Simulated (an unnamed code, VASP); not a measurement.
## Nb in VASP and in the unnamed code

Contents of POSCAR:

```
Nb
1.0
   -1.5807525000      1.5807525000      1.7471475000
    1.5807525000     -1.5807525000      1.7471475000
    1.5807525000      1.5807525000     -1.7471475000
Nb
1
Direct
    0.0000000000      0.0000000000      0.0000000000
```

INCAR.step1

```
PREC = Accurate ; ENCUT = 520
ISMEAR = 0 ; SIGMA = 0.15
LREAL = False ; LASPH = True
NELM = 60 ; NBANDS = 12
GGA = PE ; ALGO = Normal
EDIFF = 1E-4 ; LWAVE = True
LCHARG = False
```

The input INCAR.step2:

```
PREC = Accurate ; ENCUT = 520
EDIFF = 1E-6 ; ISMEAR = 0
SIGMA = 0.15 ; LREAL = False
LASPH = True ; NELM = 60
ALGO = Normal ; ISIF = 2
LWAVE = False ; LCHARG = False
METAGGA = R2SCAN ; LMIXTAU = True
NBANDS = 12 ; ISTART = 1
```

Contents of KPOINTS:

```
regular mesh
0
Gamma
  20 20 20
```

Input for the unnamed code:

```yaml
crystal:
  lattice:
    - [-1.5807525, 1.5807525, 1.7471475]
    - [1.5807525, -1.5807525, 1.7471475]
    - [1.5807525, 1.5807525, -1.7471475]
  atoms:
    - { symbol: Nb, position: [0.0, 0.0, 0.0] }
basis:
  ecutwfc: 500
kpoints:
  mp_grid: { grid: [20, 20, 20] }
hamiltonian:
  xc: r2scan
scf:
  occupations: { method: gaussian, width: 0.15 }
output:
  forces: true
  stress: true
  eigenvalues: true
```

Change from the starting cell: strain -0.050 along x and y, +0.050 along z, atoms carried along.

Alike in both runs: task single point; functional r2SCAN; k mesh 20 × 20 × 20; occupations gaussian, width 0.15 eV; no spin polarisation.

|  | VASP | unnamed code |
| --- | --- | --- |
| version | VASP 6.6.1 | unnamed code |
| potentials or method | VASP PAW PBE potentials, release 64 (Nb_sv) | scalar-relativistic, plane waves, PAW |
| plane-wave cutoff (eV) | 520 | 500 |
| valence electrons in the cell | 13 | 13 |

```tsv
	VASP	unnamed code	unnamed code less VASP
gap on the k mesh at the Fermi level (eV)	none	none	-
pressure (GPa)	6.6	6.8	+0.18
traceless stress, the component that is largest in VASP (GPa)	-8.96	-9.00	-0.036
```

VASP's potentials were made for PBE, not for r2SCAN. A gap of «none» marks a metal or a gap that the smearing closes. With one functional, cell and mesh, what is left measures potentials, basis and numerics.
